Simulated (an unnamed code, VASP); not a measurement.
One calculation of AgRh, two programs

```
Ag Rh
1.0
     2.74005    0.00000    0.00000
    -1.37002    2.37295    0.00000
     0.00000    0.00000    4.74361
Ag Rh
1 1
Direct
  0.00000 0.00000 0.50000
  0.66667 0.33333 0.00000
```

Alike in both runs: task single point; functional r2SCAN; k mesh 11 × 11 × 6; occupations fermi-dirac, width 0.05 eV; no spin polarisation.

```csv
,VASP,unnamed code
version,VASP 6.6.1,unnamed code
potentials or method,"VASP PAW PBE potentials, release 64 (Ag_sv_GW, Rh_sv_GW)",unnamed-code PAW
plane-wave cutoff (eV),690,500
valence electrons in the cell,36,36
```

VASP gave:

| Item | Value |
| --- | --- |
| gap on the k mesh at the Fermi level (eV) | none |
| pressure (GPa) | -0.1 |
| traceless stress, the component that is largest in VASP (GPa) | -0.73 |

What did the unnamed code give for the same quantities?

gap on the k mesh at the Fermi level (eV): none; pressure (GPa): -0.2; traceless stress, the component that is largest in VASP (GPa): -0.72.

VASP's potentials were made for PBE, not for r2SCAN. A gap of «none» marks a metal or a gap that the smearing closes. With one functional, cell and mesh, what is left measures potentials, basis and numerics.

How long it took:

- unnamed code: 5.6 s of wall time on 2 threads of an Arm Neoverse V1, started by `dft run input.yaml --threads 2 --pin off --max-ram 5632MiB --backend cpu --events-out ev --progress --plain --runs-dir out`.

Each time is that of a single run on a shared host, so it is rough. A run may also have computed things that aren't shown. The unnamed code was a development build.
